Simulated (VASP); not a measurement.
A run of VASP 6.6.1 is set up as follows.

File INCAR:

```
SYSTEM = MnO2
PREC = Accurate
ENCUT = 520
EDIFF = 1E-7
ISMEAR = -1
SIGMA = 0.06122561905347299
LREAL = .FALSE.
LASPH = .TRUE.
NELM = 100
ALGO = Normal
ISIF = 2
LWAVE = .FALSE.
LCHARG = .TRUE.
GGA = PE
LELF = .TRUE.
LVHAR = .TRUE.
NBANDS = 20
```

File KPOINTS:

```
regular mesh
0
G
  21 21 21
  0 0 0
```

Contents of POSCAR:

```
MnO2
1.0
    0.0000000000      2.2786777431      2.2786777431
    2.2786777431      0.0000000000      2.2786777431
    2.2786777431      2.2786777431      0.0000000000
Mn O
1 2
Direct
    0.0000000000      0.0000000000      0.0000000000
    0.2500000000      0.2500000000      0.2500000000
    0.7500000000      0.7500000000      0.7500000000
```

Potentials or basis: VASP PAW PBE potentials, release 64 (Mn_pv, O).

Launch:

```sh
$ cat potpaw_PBE.64/Mn_pv/POTCAR potpaw_PBE.64/O/POTCAR > POTCAR
$ mpirun -np 1 vasp_std > vasp.out
```

Q: Predict the pressure.

A: 13.5 GPa.

Q: Estimate the band gap on the k mesh.

A: Zero (an odd number of electrons rules out a gap without spin polarisation).

Caveat: the cell stands under pressure; an odd number of electrons without spin polarisation forces a metal; a magnetic or distorted state may lie lower; the run has no spin polarisation; semilocal functionals often make such compounds metallic where correlation or magnetic order opens a gap, which also shifts bond lengths. With open d or f shells a metallic result of PBE can be an artefact of self-interaction; +U or a hybrid may open a gap.

The PBE single point behind this (3 atoms in its input) took 3.1 min on one MPI rank of Intel Xeon 8259CL. The host was shared, so the time is rough.
